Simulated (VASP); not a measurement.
Runs of VASP 6.6.1 on Fe. The structure is that of space group Im-3m (No. 229), or close to it. The cells are those of the table. 

| task | cell | k mesh | cutoff (eV) | gap on the mesh (eV) | pressure (GPa) |
| --- | --- | --- | --- | --- | --- |
| single point | a = 2.364 Å, angles 109.5°, 1 atom | 26 × 26 × 26 | 520 | none | (c) |
| single point | a = 2.455 Å, angles 109.5°, 1 atom | 26 × 26 × 26 | 660 | none | -25.2 |
| single point | a = 2.299 Å, angles 109.5°, 1 atom | 26 × 26 × 26 | 660 | none | 30.4 |
| single point | a = 2.332 Å, angles 109.5°, 1 atom | 26 × 26 × 26 | 660 | none | 13.8 |
| single point | a = 2.364 Å, angles 109.5°, 1 atom | 26 × 26 × 26 | 660 | none | 0.6 |
| single point | a = 2.266 Å, angles 109.5°, 1 atom | 26 × 26 × 26 | 660 | none | 51.3 |
| relaxation of cell and atoms | relaxed from a = 2.482 Å, angles 109.5°, 1 atom | 15 × 15 × 15 | 660 | none | 0.0 |
| single point | a = 2.395 Å, angles 109.5°, 1 atom | 26 × 26 × 26 | 660 | none | (b) |
| single point | a = 2.426 Å, angles 109.5°, 1 atom | 26 × 26 × 26 | 660 | none | -18.4 |
| single point | a = 2.364 Å, angles 109.5°, 1 atom | 15 × 15 × 15 | 660 | none | (a) |

Alike in all rows: level r2SCAN; potentials or basis VASP PAW PBE potentials, release 64 (Fe); no spin polarisation; smearing fermi-dirac 0.1 eV.

**Question.** Fill in the values left out.

**Answer.** (a) 0.5; (b) -10.0; (c) 0.7.

Caveats: the PAW data sets were made with another functional, which shifts forces and pressure a little; the run has no spin polarisation.

A gap of «none» marks levels without a gap at the run's occupations.

Wall time of the runs: r2SCAN single point (9 runs), 51 s to 3.5 min each; r2SCAN cell relaxation, 6.1 min. They ran on one MPI rank of Intel Xeon 6975P-C or Intel Xeon Platinum 8259CL (Skylake/Cascade Lake). Launch command: `mpirun -np 1 vasp_std > vasp.out`. This isn't a like-for-like benchmark. The hosts were shared with other jobs.
